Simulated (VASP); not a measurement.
Write the native input for VASP 6.6.1 that does the following.

- Task: single point
- Functional: PBEsol
- Potentials or basis: VASP PAW PBE potentials, release 64 (Ga_d, P, As)
- Cutoff: 500 eV
- k mesh: 6 × 6 × 6
- Occupations: gaussian, width 0.1 eV
- Spin: no spin polarisation
- Dipole correction: no
- Further INCAR settings: ALGO = Normal; EDIFF = 1e-06; NBANDS = 26

The structure of Ga2AsP lies in POSCAR:

```
Ga2AsP
1.0
    0.0000000000     -2.8004517700     -2.8004517700
   -2.8004517700      0.0000000000     -2.8004517700
    2.8004517700      2.8004517700     -5.6009035400
Ga P As
2 1 1
Direct
    0.5000000000      0.5000000000      0.5000000000
    0.0000000000      0.0000000000      0.0000000000
    0.8750000000      0.8750000000      0.3750000000
    0.3750000000      0.3750000000      0.8750000000
```

These files were run (other wordings do the same):

INCAR

```
SYSTEM = Ga2AsP
ALGO = Normal
EDIFF = 1E-6
ENCUT = 500
GGA = PS
GGA_COMPAT = .False.
ISIF = 2
ISMEAR = 0
LASPH = .True.
LCHARG = .True.
LELF = .True.
LREAL = .False.
LVHAR = .True.
LWAVE = .False.
NBANDS = 26
NELM = 120
PREC = Accurate
SIGMA = 0.1
```

KPOINTS

```
k-points
0
Gamma
  6 6 6
  0 0 0
```

Potentials or basis: VASP PAW PBE potentials, release 64 (Ga_d, P, As).

The run is started by

```sh
$ cat potpaw_PBE.64/Ga_d/POTCAR potpaw_PBE.64/P/POTCAR potpaw_PBE.64/As/POTCAR > POTCAR
$ mpirun -np 1 vasp_std > vasp.out
```

It gave:

```yaml
Pressure: -1.9 GPa
Largest_force: 0.606 eV/Å
Band_gap_on_the_k_mesh: 0.87 eV
```

Caveat: the PAW data sets were made with another functional, which shifts forces and pressure a little.

Wall time 120 s on 1 thread of Intel Xeon 8481C (shared host), peak memory 0.23 GiB.
